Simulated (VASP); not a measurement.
# Ti3Ge2 (Pn-3m) in VASP: relaxation of cell and atoms with PBE

Aim: the relaxation of cell and atoms of Ti3Ge2 with PBE.

Everything below comes from runs of VASP 6.6.1. Logs are shortened: lines on timing, memory, paths and dates and some standing lists are left out, and cuts for length are marked.

**1. The cell of the first run**

It takes space group Pn-3m (No. 224, cubic). Conventional cell: a = 5.702 Å, b = 5.702 Å, c = 5.702 Å, α = 90.00°, β = 90.00°, γ = 90.00°. Within 3.3 Å of Ti (site symmetry -42m) lie 4 Ge at 2.47 Å and 4 Ti at 2.85 Å. Ge (site symmetry -3m) has 6 Ti at 2.47 Å within 3.3 Å.

The cell was generated, and may not be a known phase.

**2. Relaxation of cell and atoms, PBE**

File INCAR:

```
SYSTEM = Ti3Ge2
PREC = Accurate
ENCUT = 500
EDIFF = 1E-7
ISMEAR = 0
SIGMA = 0.1
LREAL = .FALSE.
LASPH = .TRUE.
NELM = 120
ALGO = Normal
ISIF = 3
LWAVE = .FALSE.
LCHARG = .FALSE.
GGA = PE
IBRION = 2
NSW = 90
EDIFFG = -0.04
GGA_COMPAT = .FALSE.
NELMIN = 4
```

File KPOINTS:

```
Automatic mesh
0
G
  4 4 4
  0 0 0
```

File POSCAR:

```
Ti3Ge2
1.0
    5.7019971900      0.0000000000      0.0000000000
    0.0000000000      5.7019971900      0.0000000000
    0.0000000000      0.0000000000      5.7019971900
Ti Ge
6 4
Direct
    0.0000000000      0.5000000000      0.5000000000
    0.0000000000      0.5000000000      0.0000000000
    0.5000000000      0.0000000000      0.5000000000
    0.0000000000      0.0000000000      0.5000000000
    0.5000000000      0.0000000000      0.0000000000
    0.5000000000      0.5000000000      0.0000000000
    0.2500000000      0.2500000000      0.2500000000
    0.2500000000      0.7500000000      0.7500000000
    0.7500000000      0.7500000000      0.2500000000
    0.7500000000      0.2500000000      0.7500000000
```

Potentials or basis: VASP PAW PBE potentials, release 64 (Ti_sv, Ge_d).

Launch:

```bash
cat potpaw_PBE.64/Ti_sv/POTCAR potpaw_PBE.64/Ge_d/POTCAR > POTCAR
mpirun -np 1 vasp_std > vasp.out
```

OUTCAR:

```text
SYSTEM = Ti3Ge2
   PREC = Accurate
   ENCUT = 500
   EDIFF = 1E-7
   ISMEAR = 0
   LREAL = .FALSE.
   LASPH = .TRUE.
   NELM = 120
   ISIF = 3
   GGA = PE
   IBRION = 2
   NSW = 90
   EDIFFG = -0.04
   NELMIN = 4

 ion  position               nearest neighbor table
   1  0.000  0.500  0.500-   7 2.47   8 2.47   9 2.47  10 2.47   2 2.85   4 2.85   2 2.85   4 2.85

   2  0.000  0.500  0.000-   7 2.47   8 2.47   9 2.47  10 2.47   1 2.85   6 2.85   1 2.85   6 2.85

   3  0.500  0.000  0.500-   7 2.47   8 2.47   9 2.47  10 2.47   4 2.85   5 2.85   5 2.85   4 2.85

   4  0.000  0.000  0.500-   7 2.47   8 2.47   9 2.47  10 2.47   1 2.85   3 2.85   1 2.85   3 2.85

   5  0.500  0.000  0.000-   7 2.47   8 2.47   9 2.47  10 2.47   3 2.85   6 2.85   3 2.85   6 2.85

   6  0.500  0.500  0.000-   7 2.47   8 2.47   9 2.47  10 2.47   2 2.85   5 2.85   5 2.85   2 2.85

   7  0.250  0.250  0.250-   1 2.47   2 2.47   3 2.47   4 2.47   5 2.47   6 2.47
   8  0.250  0.750  0.750-   1 2.47   2 2.47   3 2.47   4 2.47   5 2.47   6 2.47
   9  0.750  0.750  0.250-   1 2.47   2 2.47   3 2.47   4 2.47   5 2.47   6 2.47
  10  0.750  0.250  0.750-   1 2.47   2 2.47   3 2.47   4 2.47   5 2.47   6 2.47

  LATTYP: Found a simple cubic cell.
 ALAT       =     5.7019971900

  Lattice vectors:

 A1 = (   5.7019971900,   0.0000000000,   0.0000000000)
 A2 = (   0.0000000000,   5.7019971900,   0.0000000000)
 A3 = (   0.0000000000,   0.0000000000,   5.7019971900)

Analysis of symmetry for initial positions (statically):
=====================================================================
 Subroutine PRICEL returns:
 Original cell was already a primitive cell.

 Routine SETGRP: Setting up the symmetry group for a
 simple cubic supercell.

 Subroutine GETGRP returns: Found 48 space group operations
 (whereof 24 operations were pure point group operations)
 out of a pool of 48 trial point group operations.

The static configuration has the point symmetry T_d .
 The point group associated with its full space group is O_h .

Analysis of symmetry for dynamics (positions and initial velocities):
=====================================================================
 Subroutine PRICEL returns:
 Original cell was already a primitive cell.

 Routine SETGRP: Setting up the symmetry group for a
 simple cubic supercell.

 Subroutine GETGRP returns: Found 48 space group operations
 (whereof 24 operations were pure point group operations)
 out of a pool of 48 trial point group operations.

The dynamic configuration has the point symmetry T_d .
 The point group associated with its full space group is O_h .

 Subroutine INISYM returns: Found 48 space group operations
 (whereof 24 operations are pure point group operations),
 and found     1 'primitive' translations

----------------------------------------------------------------------------------------

                                     Primitive cell

  volume of cell :     185.3877

  direct lattice vectors                    reciprocal lattice vectors
     5.701997190  0.000000000  0.000000000     0.175377147  0.000000000  0.000000000
     0.000000000  5.701997190  0.000000000     0.000000000  0.175377147  0.000000000
     0.000000000  0.000000000  5.701997190     0.000000000  0.000000000  0.175377147

  length of vectors
     5.701997190  5.701997190  5.701997190     0.175377147  0.175377147  0.175377147

  position of ions in fractional coordinates (direct lattice)
     0.000000000  0.500000000  0.500000000
     0.000000000  0.500000000  0.000000000
     0.500000000  0.000000000  0.500000000
     0.000000000  0.000000000  0.500000000
     0.500000000  0.000000000  0.000000000
     0.500000000  0.500000000  0.000000000
     0.250000000  0.250000000  0.250000000
     0.250000000  0.750000000  0.750000000
     0.750000000  0.750000000  0.250000000
     0.750000000  0.250000000  0.750000000

  ion indices of the primitive-cell ions
   primitive index   ion index
                 1           1
                 2           2
                 3           3
                 4           4
                 5           5
                 6           6
                 7           7
                 8           8
                 9           9
                10          10

----------------------------------------------------------------------------------------

 KPOINTS: Automatic mesh

Automatic generation of k-mesh.
 Grid dimensions read from file:
 generate k-points for:    4    4    4

 Generating k-lattice:

  Cartesian coordinates                     Fractional coordinates (reciprocal lattice)
     0.043844287  0.000000000  0.000000000     0.250000000  0.000000000  0.000000000
     0.000000000  0.043844287  0.000000000     0.000000000  0.250000000  0.000000000
     0.000000000  0.000000000  0.043844287     0.000000000  0.000000000  0.250000000

  Length of vectors
     0.043844287  0.043844287  0.043844287

  Shift w.r.t. Gamma in fractional coordinates (k-lattice)
     0.000000000  0.000000000  0.000000000

 Subroutine IBZKPT returns following result:
 ===========================================

 Found     10 irreducible k-points:

 Following reciprocal coordinates:
            Coordinates               Weight
  0.000000  0.000000  0.000000      1.000000
  0.250000  0.000000  0.000000      6.000000
  0.500000  0.000000  0.000000      3.000000
  0.250000  0.250000  0.000000     12.000000
  0.500000  0.250000  0.000000     12.000000
  0.500000  0.500000  0.000000      3.000000
  0.250000  0.250000  0.250000      8.000000
  0.500000  0.250000  0.250000     12.000000
  0.500000  0.500000  0.250000      6.000000
  0.500000  0.500000  0.500000      1.000000
   k-points           NKPTS =     10   k-points in BZ     NKDIM =     10   number of bands    NBANDS=     76
   number of dos      NEDOS =    301   number of ions     NIONS =     10
   total plane-waves  NPLWV =  74088
   dimension x,y,z NGX =    42 NGY =   42 NGZ =   42
   dimension x,y,z NGXF=    84 NGYF=   84 NGZF=   84
   ions per type =               6   4
   NGX,Y,Z   is equivalent  to a cutoff of  12.25, 12.25, 12.25 a.u.
   NGXF,Y,Z  is equivalent  to a cutoff of  24.49, 24.49, 24.49 a.u.
 SYSTEM =  Ti3Ge2
   PREC   = accura    normal or accurate (medium, high low for compatibility)
   ISTART =      0    job   : 0-new  1-cont  2-samecut
   ICHARG =      2    charge: 1-file 2-atom 10-const
   ISPIN  =      1    spin polarized calculation?
   LNONCOLLINEAR =      F non collinear calculations
   LSORBIT =      F    spin-orbit coupling
   LASPH  =      T    aspherical Exc in radial PAW
   ENCUT  =  500.0 eV  36.75 Ry    6.06 a.u.  10.40 10.40 10.40*2*pi/ulx,y,z
   NELM   =    120;   NELMIN=  4; NELMDL= -5     # of ELM steps
   EDIFF  = 0.1E-06   stopping-criterion for ELM
   LREAL  =      F    real-space projection
   EDIFFG = -.4E-01   stopping-criterion for IOM
   NSW    =     90    number of steps for IOM
   IBRION =      2    ionic relax: 0-MD 1-quasi-New 2-CG
   NFREE  =      1    steps in history (QN), initial steepest desc. (CG)
   ISIF   =      3    stress and relaxation
   ISYM   =      2    0-nonsym 1-usesym 2-fastsym
   POTIM  = 0.5000    time-step for ionic-motion
   TEBEG  =    0.0;   TEEND  =   0.0 temperature during run
   PSTRESS=    0.0 pullay stress
   NELECT =     128.0000    total number of electrons
   NUPDOWN=      -1.0000    fix difference up-down
   EMIN   =  10.00;   EMAX   =-10.00  energy-range for DOS
   EFERMI =   0.00;   METHOD = LEGACY
   ISMEAR =     0;   SIGMA  =   0.10  broadening in eV -4-tet -1-fermi 0-gaus
   EFERMI_NEDOS =   21; number of points for ismear=-14 and -15
   IALGO  =     38    algorithm
   IMIX   =      4    mixing-type and parameters
     AMIX     =   0.40;   BMIX     =  1.00
     AMIX_MAG =   1.60;   BMIX_MAG =  1.00
  volume/ion in A,a.u.               =      18.54       125.11
  Fermi-wavevector in a.u.,A,eV,Ry     =   1.446942  2.734324 28.485721  2.093641
  Thomas-Fermi vector in A             =   2.564953
   LORBIT       =      0    0 simple, 1 ext, 2 COOP (PROOUT), +10 PAW based schemes
   GGA     = PE    functional components
   LHFCALC =     F    Hartree Fock is set to
   AEXX    =    0.0000 exact exchange contribution
   IVDW    =     0    specifies the selected vdW correction
   LEPSILON=     F    determine dielectric tensor
   LRPA    =     F    only Hartree local field effects (RPA)
 conjugate gradient relaxation of ions
 non-spin polarized calculation
 Gauss-broadening in eV      SIGMA  =   0.10
  energy-cutoff  :      500.00
  volume of cell :      185.39
 maximum number of plane-waves:      4737
 NGX is ok and might be reduce to    42
   NGX = 21   NGY = 21   NGZ = 21

--------------------------------------- Ionic step        1  -------------------------------------------

 number of electron     127.9999946 magnetization

 Free energy of the ion-electron system (eV)
  ---------------------------------------------------
  ext. energy  EPLUGINS =         0.00000000
  ---------------------------------------------------
  free energy    TOTEN  =       -63.97575185 eV

  energy without entropy =      -63.90926275  energy(sigma->0) =      -63.94250730

------------------------ aborting loop because EDIFF is reached ----------------------------------------

  FORCE on cell =-STRESS in cart. coord.  units (eV):
  Direction    XX          YY          ZZ          XY          YZ          ZX
  --------------------------------------------------------------------------------------
  -------------------------------------------------------------------------------------
  Total       18.8745491     18.8745491     18.8745491     -0.0000000      0.0000000     -0.0000000
  in kB      163.1196090    163.1196090    163.1196090     -0.0000000      0.0000000     -0.0000000
  external PRESSURE =     163.1196090 kB  Pullay stress =       0.0000000 kB
[... 29 lines left out ...]
  energy  without entropy=      -63.9092627453  energy(sigma->0) =      -63.94250730

--------------------------------------- Ionic step        2  -------------------------------------------

 number of electron     128.0000119 magnetization

 E-fermi :   4.4681     XC(G=0):  -9.7593

 val. band max:        4.4585009349   @ k =   0.2500   0.0000   0.0000
 cond. band min:       4.5026223639   @ k =   0.5000   0.0000   0.0000
 fundamental gap:      0.0441214291
 Fermi energy:         4.4681226293

 k-point     1 :       0.0000    0.0000    0.0000
  band No.  band energies     occupation
      1     -52.7527      2.00000
      2     -52.7432      2.00000
      3     -52.7432      2.00000
      4     -52.7256      2.00000
      5     -52.7256      2.00000
      6     -52.7178      2.00000
[... 820 lines left out ...]
  energy  without entropy=      -64.2351458699  energy(sigma->0) =      -64.27811690

--------------------------------------- Ionic step        3  -------------------------------------------

 number of electron     127.9999835 magnetization

 Free energy of the ion-electron system (eV)
  ---------------------------------------------------
  ext. energy  EPLUGINS =         0.00000000
  ---------------------------------------------------
  free energy    TOTEN  =       -65.19843718 eV

  energy without entropy =      -65.12220926  energy(sigma->0) =      -65.16032322

 E-fermi :   5.4389     XC(G=0): -10.3101

 val. band max:        5.4166577964   @ k =   0.5000   0.2500   0.2500
 cond. band min:       5.4436386147   @ k =   0.2500   0.0000   0.0000
 fundamental gap:      0.0269808183
 Fermi energy:         5.4389364332

 k-point     1 :       0.0000    0.0000    0.0000
  band No.  band energies     occupation
      1     -51.5218      2.00000
      2     -51.5058      2.00000
      3     -51.5058      2.00000
      4     -51.4761      2.00000
      5     -51.4761      2.00000
      6     -51.4621      2.00000
[... 816 lines left out ...]
  FREE ENERGIE OF THE ION-ELECTRON SYSTEM (eV)
  ---------------------------------------------------
  free  energy   TOTEN  =       -65.1984371795 eV

  energy  without entropy=      -65.1222092614  energy(sigma->0) =      -65.16032322

 reached required accuracy - stopping structural energy minimisation
```

Wall time 14 min (1 thread of Oxide Virtual Turin-like, shared host); peak memory 0.29 GiB.

What came out:

| Quantity | Value |
| --- | --- |
| Free energy | -65.1984 eV |
| Relaxed volume | 21.28 Å³/atom |
| Relaxed cell | a = 5.970 Å, b = 5.970 Å, c = 5.970 Å, α = 90.00°, β = 90.00°, γ = 90.00° |
| Space group after relaxing (to 0.1 Å) | Pn-3m (No. 224) |
| Energy gained by relaxing | 122.3 meV/atom |
| Ionic steps | 3 |
| Pressure after relaxing | -0.2 GPa |
| Band gap on the k mesh | zero (bands 64 and 65 overlap by 0.71 eV) |

The path:
```
step  energy change (eV)  largest force (eV/Å)  pressure (GPa)  volume (Å³)
   1              0.0000                0.0000           16.31       185.39
   2             -0.3453                0.0000           -8.85       240.78
   3             -1.2227                0.0000           -0.20       212.75
```

Final structure:
```
CELL_PARAMETERS angstrom
5.96976 0.00000 0.00000
0.00000 5.96976 0.00000
0.00000 0.00000 5.96976
ATOMIC_POSITIONS crystal
Ti 0.00000 0.50000 0.50000
Ti 0.00000 0.50000 0.00000
Ti 0.50000 0.00000 0.50000
Ti 0.00000 0.00000 0.50000
Ti 0.50000 0.00000 0.00000
Ti 0.50000 0.50000 0.00000
Ge 0.25000 0.25000 0.25000
Ge 0.25000 0.75000 0.75000
Ge 0.75000 0.75000 0.25000
Ge 0.75000 0.25000 0.75000
```

Levels at points of the mesh, in eV from the Fermi level:
| k point | band 61 | band 62 | band 63 | band 64 | band 65 | band 66 | band 67 | band 68 |
| --- | --- | --- | --- | --- | --- | --- | --- | --- |
| (0.00, 0.00, 0.00) | -0.77 | -0.77 | -0.41 | -0.28 | -0.05 | -0.05 | -0.05 | 1.10 |
| (0.50, 0.00, 0.00) | -0.36 | -0.36 | -0.31 | -0.31 | 0.04 | 0.04 | 0.76 | 0.76 |
| (0.50, 0.50, 0.00) | -0.38 | -0.38 | 0.37 | 0.37 | 0.38 | 0.38 | 0.52 | 0.52 |
| (0.50, 0.50, 0.50) | 0.23 | 0.23 | 0.23 | 0.48 | 0.48 | 0.48 | 0.91 | 0.91 |

The gap in the log of VASP goes by the Fermi energy; the results here count the filled bands.